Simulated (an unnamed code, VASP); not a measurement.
# Two plane-wave programs on SnSe5

File INCAR:

```
SYSTEM = SnSe5
PREC     = Accurate       ! precision mode
ENCUT    = 600            ! plane-wave cutoff, eV
EDIFF    = 1E-6           ! SCF threshold, eV
ISMEAR   = 0              ! smearing method
SIGMA    = 0.1            ! smearing width, eV
LREAL    = .False.        ! projectors in reciprocal space
LASPH    = .True.         ! aspherical terms in the spheres
NELM     = 60             ! most SCF steps
ALGO     = Fast           ! electronic algorithm
ISIF     = 3              ! what is computed and relaxed
LWAVE    = .False.        ! write WAVECAR
LCHARG   = .False.        ! write CHGCAR
GGA      = PE             ! functional
IBRION   = 2              ! ionic algorithm
NSW      = 100            ! ionic steps
EDIFFG   = -0.01          ! ionic threshold
```

File KPOINTS:

```
Automatic mesh
0
Gamma
  6 6 10
  0 0 0
```

POSCAR

```
SnSe5
1.0
    6.6718207365      0.0000000000      0.0000000000
   -3.3359103683      5.7779662473      0.0000000000
    0.0000000000      0.0000000000      3.7777357636
Sn Se
1 5
Direct
    0.0000000000      0.0000000000      0.5000000000
    0.3333333333      0.6666666667      0.5000000000
    0.0000000000      0.6574940461      0.0000000000
    0.6574940461      0.0000000000      0.0000000000
    0.3425059539      0.3425059539      0.0000000000
    0.6666666667      0.3333333333      0.5000000000
```

Input for the unnamed code:

```yaml
crystal:
  lattice:
    - [6.6718199053, 0.0, 0.0]
    - [-3.3359099527, 5.7779655275, 0.0]
    - [0.0, 0.0, 3.7777361042]
  atoms:
    - { symbol: Sn, position: [0.0, 0.0, 0.5] }
    - { symbol: Se, position: [0.3333333333, 0.6666666667, 0.5] }
    - { symbol: Se, position: [0.0, 0.657494153, 0.0] }
    - { symbol: Se, position: [0.657494153, 0.0, 0.0] }
    - { symbol: Se, position: [0.342505847, 0.342505847, 0.0] }
    - { symbol: Se, position: [0.6666666667, 0.3333333333, 0.5] }
basis:
  ecutwfc: 420
kpoints:
  mp_grid: { grid: [6, 6, 10] }
hamiltonian:
  xc: pbe
scf:
  occupations: { method: gaussian, width: 0.1 }
output:
  forces: true
  stress: true
  eigenvalues: true
relax:
  adjacent_minimum: "off"
  f_tol: 0.01
  max_steps: 80
  cell: { stress_tol: 0.05 }
```

Change from the starting cell: species swapped into the La5Mg type (P-62m, No. 189).

Alike in both runs: task relaxation of cell and atoms; functional PBE; k mesh 6 × 6 × 10; occupations gaussian, width 0.1 eV; no spin polarisation.

|  | VASP | unnamed code |
| --- | --- | --- |
| version | VASP 6.6.1 | unnamed code |
| potentials or method | VASP PAW PBE potentials, release 64 (Sn_d, Se) | scalar-relativistic, plane waves, PAW |
| plane-wave cutoff (eV) | 600 | 420 |
| valence electrons in the cell | 44 | 94 |

```tsv
	VASP	unnamed code	unnamed code less VASP
gap on the k mesh at the Fermi level, each at its own relaxed structure (eV)	none	none	-
relaxed volume (Å³/atom)	23.66	23.67	+0.007
relaxed length of the cell vector where the two differ most in proportion (Å)	3.918	3.914	-0.0038
```

A gap of «none» marks a metal or a gap that the smearing closes. VASP's potentials hold 44 valence electrons a cell and the unnamed code's 94, so a difference there can come from the potentials and not from the codes.

Time and hardware:

|  | unnamed code | VASP |
| --- | --- | --- |
| wall time | 222 s | not given |
| run on | 1 thread | 1 core |
| processor | Arm Neoverse V1 | virtual AMD Turin |
| launch command | `dft run input.yaml --threads 1 --pin off --max-ram 2560MiB --backend cpu --events-out ev --progress --plain --runs-dir out` | `mpirun -np 1 vasp_std > vasp.out` |

Each run was timed once on a host shared with other jobs, which can slow it. The unnamed code's time covers its whole relaxation, of 6 steps. The unnamed code was a development build. These times show the scale of the cost.
